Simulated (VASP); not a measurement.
Write the native input for VASP 6.6.1 that does the following.

```yaml
Task: single point
Functional: PBE
Potentials_or_basis: VASP PAW PBE potentials, release 64 (Sb, Bi_d, O)
Cutoff: 520 eV
k_mesh: 4 × 4 × 4
Occupations: gaussian, width 0.1 eV
Spin: no spin polarisation
Dipole_correction: no
Further_INCAR_settings: ALGO = Normal; EDIFF = 1e-06; NBANDS = 30
```

The structure of BiSb3O2 lies in POSCAR:

```
BiSb3O2
1.0
    5.5738587930      0.0000000000      0.0000000000
    0.0000000000      5.5738587930      0.0000000000
    0.0000000000      0.0000000000      6.4989698143
Sb Bi O
3 1 2
Direct
    0.0000000000      0.5000000000      0.5000000000
    0.5000000000      0.0000000000      0.5000000000
    0.5000000000      0.5000000000      0.5000000000
    0.0000000000      0.0000000000      0.0000000000
    0.0000000000      0.0000000000      0.6721156620
    0.0000000000      0.0000000000      0.3278843380
```

The cell was generated, and may not be a known phase.

The input as run:

INCAR

```
  PREC = Accurate
  ENCUT = 520
  EDIFF = 1E-6
  ISMEAR = 0
  SIGMA = 0.1
  LREAL = False
  LASPH = True
  NELM = 80
  ALGO = Normal
  ISIF = 2
  LWAVE = False
  LCHARG = False
  GGA = PE
  NBANDS = 30
```

KPOINTS

```
Automatic mesh
0
Gamma
  4 4 4
```

Potentials or basis: VASP PAW PBE potentials, release 64 (Sb, Bi_d, O).

Launch:

```console
$ cat potpaw_PBE.64/Sb/POTCAR potpaw_PBE.64/Bi_d/POTCAR potpaw_PBE.64/O/POTCAR > POTCAR
$ mpirun -np 1 vasp_std > vasp.out
```

It gave:

* Pressure: 0.3 GPa
* Largest force: 0.089 eV/Å
* Band gap on the k mesh: zero (bands 21 and 22 overlap by 0.64 eV)

Caveat: spin-orbit coupling is left out, which moves the levels of the heavy elements.

It took 2.5 min on 1 thread of Intel(R) Xeon(R) Platinum 8259CL CPU @ 2.50GHz (Skylake/Cascade Lake) (shared host), peak memory 0.33 GiB.
